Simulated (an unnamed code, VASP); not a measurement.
## ZrTi: VASP beside the unnamed code

Contents of POSCAR:

```
ZrTi
1.0
    3.1119350000      0.0000000000      0.0000000000
    0.0000000000      3.1119350000      0.0000000000
    0.0000000000      0.0000000000      4.1977650000
Zr Ti
1 1
Direct
    0.5000000000      0.5000000000      0.5000000000
    0.0000000000      0.0000000000      0.0000000000
```

Contents of INCAR.step1:

```
SYSTEM = ZrTi
PREC = Accurate
ENCUT = 550
ISMEAR = 0
SIGMA = 0.1
LREAL = .False.
LASPH = .True.
NELM = 120
NBANDS = 19
GGA = PE
ALGO = Normal
EDIFF = 1E-5
LWAVE = .True.
LCHARG = .False.
GGA_COMPAT = .False.
```

Contents of INCAR.step2:

```
SYSTEM = ZrTi
PREC = Accurate
ENCUT = 550
EDIFF = 1E-6
ISMEAR = 0
SIGMA = 0.1
LREAL = .False.
LASPH = .True.
NELM = 120
ALGO = Normal
ISIF = 2
LWAVE = .False.
LCHARG = .False.
METAGGA = R2SCAN
LMIXTAU = .True.
NBANDS = 19
ISTART = 1
GGA_COMPAT = .False.
```

Contents of KPOINTS:

```
regular mesh
0
Gamma
  6 6 4
  0 0 0
```

Input for the unnamed code:

```yaml
crystal:
  lattice:
    - [3.111935, 0.0, 0.0]
    - [0.0, 3.111935, 0.0]
    - [0.0, 0.0, 4.197765]
  atoms:
    - { symbol: Zr, position: [0.5, 0.5, 0.5] }
    - { symbol: Ti, position: [0.0, 0.0, 0.0] }
basis:
  ecutwfc: 500
kpoints:
  mp_grid: { grid: [6, 6, 4] }
hamiltonian:
  xc: r2scan
scf:
  occupations: { method: gaussian, width: 0.1 }
output:
  forces: true
  stress: true
  eigenvalues: true
```

Alike in both runs: task single point; functional r2SCAN; k mesh 6 × 6 × 4; occupations gaussian, width 0.1 eV; no spin polarisation.

|  | VASP | unnamed code |
| --- | --- | --- |
| version | VASP 6.6.1 | unnamed code |
| potentials or method | VASP PAW PBE potentials, release 64 (Zr_sv, Ti_sv) | scalar-relativistic, plane waves, PAW |
| plane-wave cutoff (eV) | 550 | 500 |
| valence electrons in the cell | 24 | 24 |

The unnamed code gave:

| Item | Value |
| --- | --- |
| gap on the k mesh at the Fermi level (eV) | none |
| pressure (GPa) | -0.2 |
| traceless stress, the component that is largest in VASP (GPa) | 1.45 |

What did VASP give for the same quantities?

gap on the k mesh at the Fermi level (eV): none; pressure (GPa): 0.0; traceless stress, the component that is largest in VASP (GPa): 1.47.

VASP's potentials were made for PBE, not for r2SCAN. A gap of «none» marks a metal or a gap that the smearing closes. The functional is the same, so the differences come from potentials, cutoffs and numerics.

The k mesh is coarse, so the values compare programs but aren't converged.

Time and hardware:

- unnamed code: 4 s of wall time on 1 thread (processor not recorded), started by `dft run input.yaml --threads 1 --pin off --max-ram 1228MiB --backend cpu --events-out ev --progress --plain --runs-dir out`.

Each time is that of a single run on a host shared with other jobs, which can slow it. A time includes anything else that the run computed. The unnamed code was a development build. These times show the scale of the cost.
